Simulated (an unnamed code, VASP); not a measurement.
**NaAl: VASP beside the unnamed code**

The input INCAR:

```
ALGO = Fast ; EDIFF = 1E-6
EDIFFG = -0.01 ; ENCUT = 600
GGA = PE ; IBRION = 2
ISIF = 3 ; ISMEAR = 0
LASPH = T ; LCHARG = F
LREAL = F ; LWAVE = F
NELM = 60 ; NSW = 100
PREC = Accurate ; SIGMA = 0.1
```

File KPOINTS:

```
k-points
0
Gamma
  16 16 16
```

The input POSCAR:

```
NaAl
1.0
    3.5955725534      0.0000000000      0.0000000000
    0.0000000000      3.5955725534      0.0000000000
    0.0000000000      0.0000000000      3.5955725534
Na Al
1 1
Direct
    0.0000000000      0.0000000000      0.0000000000
    0.5000000000      0.5000000000      0.5000000000
```

Input for the unnamed code:

```yaml
crystal:
  lattice:
    - [3.5955725534, 0.0, 0.0]
    - [0.0, 3.5955725534, 0.0]
    - [0.0, 0.0, 3.5955725534]
  atoms:
    - { symbol: Na, position: [0.0, 0.0, 0.0] }
    - { symbol: Al, position: [0.5, 0.5, 0.5] }
basis:
  ecutwfc: 420
kpoints:
  mp_grid: { grid: [16, 16, 16] }
hamiltonian:
  xc: pbe
scf:
  occupations: { method: gaussian, width: 0.1 }
output:
  forces: true
  stress: true
  eigenvalues: true
relax:
  adjacent_minimum: "off"
  f_tol: 0.01
  max_steps: 80
  cell: { stress_tol: 0.05 }
```

Alike in both runs: task relaxation of cell and atoms; functional PBE; k mesh 16 × 16 × 16; occupations gaussian, width 0.1 eV; no spin polarisation.

|  | VASP | unnamed code |
| --- | --- | --- |
| version | VASP 6.6.1 | unnamed code |
| potentials or method | VASP PAW PBE potentials, release 64 (Na_pv, Al) | scalar-relativistic, plane waves, PAW |
| plane-wave cutoff (eV) | 600 | 420 |
| valence electrons in the cell | 10 | 12 |

|  | VASP | unnamed code | unnamed code less VASP |
| --- | --- | --- | --- |
| gap on the k mesh at the Fermi level, each at its own relaxed structure (eV) | none | none | - |
| relaxed volume (Å³/atom) | 23.61 | 23.55 | -0.057 |
| relaxed length of the cell vector where the two differ most in proportion (Å) | 3.614 | 3.611 | -0.0029 |

A gap of «none» marks a metal or a gap that the smearing closes. VASP's potentials hold 10 valence electrons a cell and the unnamed code's 12, so a difference there can come from the potentials and not from the codes.

How long it took:

|  | VASP | unnamed code |
| --- | --- | --- |
| wall time | not given | 13 s |
| run on | 1 core | 1 thread |
| processor | Intel Xeon 6975P-C (Granite Rapids) | Intel Xeon Platinum 8488C (Sapphire Rapids) |
| launch command | `mpirun -np 1 vasp_std > vasp.out` | `dft run input.yaml --threads 1 --pin off --max-ram 2560MiB --backend cpu --events-out ev --progress --plain --runs-dir out` |

Each run was timed once on a shared host, so it is rough. The unnamed code's time covers its whole relaxation, of 4 steps. The unnamed code was a development build.
